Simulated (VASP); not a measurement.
# Ti (P6_3/mmc) in VASP: vibrations by perturbation theory with PBE

Aim: the vibrations by perturbation theory of Ti with PBE.

All numbers are computed with VASP 6.6.1; they aren't measurements. Logs are shortened: lines on timing, memory, paths and dates and some standing lists are left out, and cuts for length are marked.

## (1) The cell of the first run

It takes space group P6_3/mmc (No. 194, hexagonal). Conventional cell: a = 2.940 Å, b = 2.940 Å, c = 4.664 Å, α = 90.00°, β = 90.00°, γ = 120.00°. Within 3.8 Å of Ti (site symmetry -6m2) lie 12 Ti at 2.88 to 2.94 Å.

## (2) Vibrations by perturbation theory, PBE

Contents of INCAR:

```
SYSTEM = Ti
  PREC = Accurate
  ENCUT = 550
  EDIFF = 1E-8
  ISMEAR = -1
  SIGMA = 0.15
  LREAL = .False.
  LASPH = .True.
  NELM = 300
  ALGO = All
  ISIF = 2
  LWAVE = .False.
  LCHARG = .True.
  GGA = PE
  IBRION = 8
  NSW = 1
  GGA_COMPAT = .False.
  ISEARCH = 1
  KPAR = 4
```

Contents of KPOINTS:

```
Automatic mesh
0
Gamma
  15 15 8
  0 0 0
```

Contents of POSCAR:

```
Ti
1.0
    2.9402633835      0.0000000000      0.0000000000
   -1.4701316917      2.5463427839      0.0000000000
    0.0000000000      0.0000000000      4.6638124897
Ti
2
Direct
    0.3333333333      0.6666666667      0.2500000000
    0.6666666667      0.3333333333      0.7500000000
```

Potentials or basis: VASP PAW PBE potentials, release 64 (Ti_sv).

Command:

```
> cat potpaw_PBE.64/Ti_sv/POTCAR > POTCAR
> mpirun -np 4 vasp_std > vasp.out
```

OUTCAR:

```text
SYSTEM = Ti
   PREC = Accurate
   ENCUT = 550
   EDIFF = 1E-8
   ISMEAR = -1
   LREAL = .False.
   LASPH = .True.
   NELM = 300
   ISIF = 2
   GGA = PE
   IBRION = 8
   NSW = 1

 ion  position               nearest neighbor table
   1  0.333  0.667  0.250-   2 2.88   2 2.88   2 2.88   2 2.88   2 2.88   2 2.88
   2  0.667  0.333  0.750-   1 2.88   1 2.88   1 2.88   1 2.88   1 2.88   1 2.88

  LATTYP: Found a hexagonal cell.
 ALAT       =     2.9402633835
 C/A-ratio  =     1.5861886782

  Lattice vectors:

 A1 = (   2.9402633835,   0.0000000000,   0.0000000000)
 A2 = (  -1.4701316917,   2.5463427839,   0.0000000000)
 A3 = (   0.0000000000,   0.0000000000,   4.6638124897)

Analysis of symmetry for initial positions (statically):
=====================================================================
 Subroutine PRICEL returns:
 Original cell was already a primitive cell.

 Routine SETGRP: Setting up the symmetry group for a
 hexagonal supercell.

 Subroutine GETGRP returns: Found 24 space group operations
 (whereof 12 operations were pure point group operations)
 out of a pool of 24 trial point group operations.

The static configuration has the point symmetry D_3d.
 The point group associated with its full space group is D_6h.

Analysis of symmetry for dynamics (positions and initial velocities):
=====================================================================
 Subroutine PRICEL returns:
 Original cell was already a primitive cell.

 Routine SETGRP: Setting up the symmetry group for a
 hexagonal supercell.

 Subroutine GETGRP returns: Found 24 space group operations
 (whereof 12 operations were pure point group operations)
 out of a pool of 24 trial point group operations.

The dynamic configuration has the point symmetry D_3d.
 The point group associated with its full space group is D_6h.

 Subroutine INISYM returns: Found 24 space group operations
 (whereof 12 operations are pure point group operations),
 and found     1 'primitive' translations

----------------------------------------------------------------------------------------

                                     Primitive cell

  volume of cell :      34.9176

  direct lattice vectors                    reciprocal lattice vectors
     2.940263384  0.000000000  0.000000000     0.340105586  0.196360051  0.000000000
    -1.470131692  2.546342784  0.000000000     0.000000000  0.392720103  0.000000000
     0.000000000  0.000000000  4.663812490     0.000000000  0.000000000  0.214416854

  length of vectors
     2.940263384  2.940263383  4.663812490     0.392720103  0.392720103  0.214416854

  position of ions in fractional coordinates (direct lattice)
     0.333333333  0.666666667  0.250000000
     0.666666667  0.333333333  0.750000000

  ion indices of the primitive-cell ions
   primitive index   ion index
                 1           1
                 2           2

----------------------------------------------------------------------------------------

 KPOINTS: Automatic mesh

Automatic generation of k-mesh.
 Grid dimensions read from file:
 generate k-points for:   15   15    8

 Generating k-lattice:

  Cartesian coordinates                     Fractional coordinates (reciprocal lattice)
     0.022673706  0.013090670  0.000000000     0.066666667 -0.000000000  0.000000000
     0.000000000  0.026181340  0.000000000     0.000000000  0.066666667  0.000000000
[... 92 lines left out ...]
 maximum number of plane-waves:      1041
 NGX is ok and might be reduce to    24

--------------------------------------- Ionic step        1  -------------------------------------------

 number of electron      24.0000001 magnetization

 Free energy of the ion-electron system (eV)
  ---------------------------------------------------
  ext. energy  EPLUGINS =         0.00000000
  ---------------------------------------------------
  free energy    TOTEN  =       -15.75864573 eV

  energy without entropy =      -15.56650835  energy(sigma->0) =      -15.66257704

 E-fermi :   8.2412     XC(G=0): -11.4715

 val. band max:        8.2366784779   @ k =   0.3333   0.2000   0.5000
 cond. band min:       8.2422784915   @ k =   0.0667   0.0000   0.2500
 fundamental gap:      0.0056000136
 Fermi energy:         8.2411925046

 k-point     1 :       0.0000    0.0000    0.0000
  band No.  band energies     occupation
      1     -48.5679      2.00000
      2     -48.4347      2.00000
      3     -25.1381      2.00000
      4     -24.5238      2.00000
      5     -24.5238      2.00000
      6     -24.4428      2.00000
[... 433 lines left out ...]
      3     -24.9416      2.00000
      4     -24.8249      2.00000
      5     -24.7897      2.00000
      6     -24.7468      2.00000
[... 8 lines left out ...]
     15       9.6099      0.00022
     16      11.3069      0.00000

 [... further k-points ...]

------------------------ aborting loop because EDIFF is reached ----------------------------------------

  FORCE on cell =-STRESS in cart. coord.  units (eV):
  Direction    XX          YY          ZZ          XY          YZ          ZX
  --------------------------------------------------------------------------------------
  -------------------------------------------------------------------------------------
  Total       -0.0495199     -0.0495199     -0.0519297     -0.0000000     -0.0000000      0.0000000
  in kB       -2.2721963     -2.2721963     -2.3827701     -0.0000000     -0.0000000      0.0000000
  external PRESSURE =      -2.3090542 kB  Pullay stress =       0.0000000 kB

 VOLUME and BASIS-vectors are now :
 -----------------------------------------------------------------------------
  energy-cutoff  :      550.00
  volume of cell :       34.92
      direct lattice vectors                 reciprocal lattice vectors
     2.940263384  0.000000000  0.000000000     0.340105586  0.196360051  0.000000000
    -1.470131692  2.546342784  0.000000000     0.000000000  0.392720103  0.000000000
     0.000000000  0.000000000  4.663812490     0.000000000  0.000000000  0.214416854

 POSITION                                       TOTAL-FORCE (eV/Angst)
 -----------------------------------------------------------------------------------
     -0.00000      1.69756      1.16595         0.000000      0.000000      0.000000
      1.47013      0.84878      3.49786        -0.000000     -0.000000      0.000000
 -----------------------------------------------------------------------------------
    total drift:                               -0.000000      0.000000     -0.000000

  FREE ENERGIE OF THE ION-ELECTRON SYSTEM (eV)
  ---------------------------------------------------
  free  energy   TOTEN  =       -15.7586457311 eV

  energy  without entropy=      -15.5665083501  energy(sigma->0) =      -15.66257704

[... ionic steps 2 to 3 ...]

--------------------------------------- Ionic step        4  -------------------------------------------

------------------------ aborting loop because EDIFF is reached ----------------------------------------

[... ionic steps 5 to 5 ...]

--------------------------------------- Ionic step        6  -------------------------------------------

 Free energy of the ion-electron system (eV)
  ---------------------------------------------------
  ---------------------------------------------------
  free energy    TOTEN  =        -0.65869057 eV

  energy without entropy =       -0.65869057

------------------------ aborting loop because EDIFF is reached ----------------------------------------

 INTERNAL STRAIN TENSOR  FOR ION    1  DIRECTION 3   (eV/Angst):
 -----------------------------------------------------------------------------
    -0.01960 -0.00000 -0.00000
    -0.00000 -0.01960  0.00000
     0.00000  0.00000  0.03566

 INTERNAL STRAIN TENSOR FOR ION    2 for displacements in x,y,z  (eV/Angst):
          X           Y           Z          XY          YZ          ZX
  --------------------------------------------------------------------------------
  x     0.00000    -0.00000     0.00000     2.44011     0.00000     0.00000
  y     2.44011    -2.44011    -0.00000    -0.00000     0.00000     0.00000
  z    -0.00000    -0.00000     0.00000    -0.00000     0.00000    -0.00000

 SECOND DERIVATIVES (NOT SYMMETRIZED)
 ------------------------------------
               1X          1Y          1Z          2X          2Y          2Z
  1X    -1.160190   -0.000000    0.000000    1.160190    0.000000    0.000000
  1Y    -0.000000   -1.160190    0.000000    0.000000    1.160190    0.000000
  1Z    -0.000000    0.000000   -3.406842    0.000000    0.000000    3.406842
  2X     1.160190    0.000000    0.000000   -1.160190   -0.000000    0.000000
  2Y     0.000000    1.160190    0.000000   -0.000000   -1.160190    0.000000
  2Z     0.000000    0.000000    3.406842   -0.000000    0.000000   -3.406842

 Eigenvectors and eigenvalues of the dynamical matrix
 ----------------------------------------------------

   1 f  =    5.897455 THz    37.054801 2PiTHz  196.717918 cm-1    24.389902 meV
             X         Y         Z           dx          dy          dz
     -0.000000  1.697562  1.165953     0.000000    0.000000    0.707107
      1.470132  0.848781  3.497859    -0.000000   -0.000000   -0.707107
[... 11 lines left out ...]
   4 f  =    0.000000 THz     0.000000 2PiTHz    0.000001 cm-1     0.000000 meV
             X         Y         Z           dx          dy          dz
     -0.000000  1.697562  1.165953     0.673227   -0.213236    0.035997
      1.470132  0.848781  3.497859     0.673227   -0.213236    0.035997

   5 f/i=    0.000000 THz     0.000000 2PiTHz    0.000001 cm-1     0.000000 meV
             X         Y         Z           dx          dy          dz
     -0.000000  1.697562  1.165953    -0.215514   -0.651838    0.169297
      1.470132  0.848781  3.497859    -0.215514   -0.651838    0.169297

   6 f/i=    0.000000 THz     0.000000 2PiTHz    0.000002 cm-1     0.000000 meV
             X         Y         Z           dx          dy          dz
     -0.000000  1.697562  1.165953     0.017870    0.172157    0.685597
      1.470132  0.848781  3.497859     0.017870    0.172157    0.685597

--------------------------------------------------------------------------------------------------------

 ELASTIC MODULI CONTR FROM IONIC RELAXATION (kBar)
 Direction    XX          YY          ZZ          XY          YZ          ZX
 --------------------------------------------------------------------------------
 XX        -235.4804    235.4804      0.0000     -0.0000      0.0000      0.0000
 YY         235.4804   -235.4804     -0.0000     -0.0000      0.0000     -0.0000
 ZZ           0.0000     -0.0000     -0.0000     -0.0000      0.0000      0.0000
 XY          -0.0000     -0.0000     -0.0000   -235.4804      0.0000      0.0000
 YZ           0.0000      0.0000      0.0000      0.0000      0.0000      0.0000
 ZX           0.0000     -0.0000      0.0000      0.0000      0.0000     -0.0000
 --------------------------------------------------------------------------------
```

Run time: 7.2 min. Hardware: 4 MPI ranks of Intel Xeon Platinum 8488C (Sapphire Rapids), shared host; peak memory 0.76 GiB.

What came out:

```
Highest phonon frequency at Γ : 197 cm⁻¹
```

Phonon frequencies in cm⁻¹ (negative: imaginary):
```csv
q point,frequencies
"(0.000, 0.000, 0.000)",0 0 0 115 115 197
```
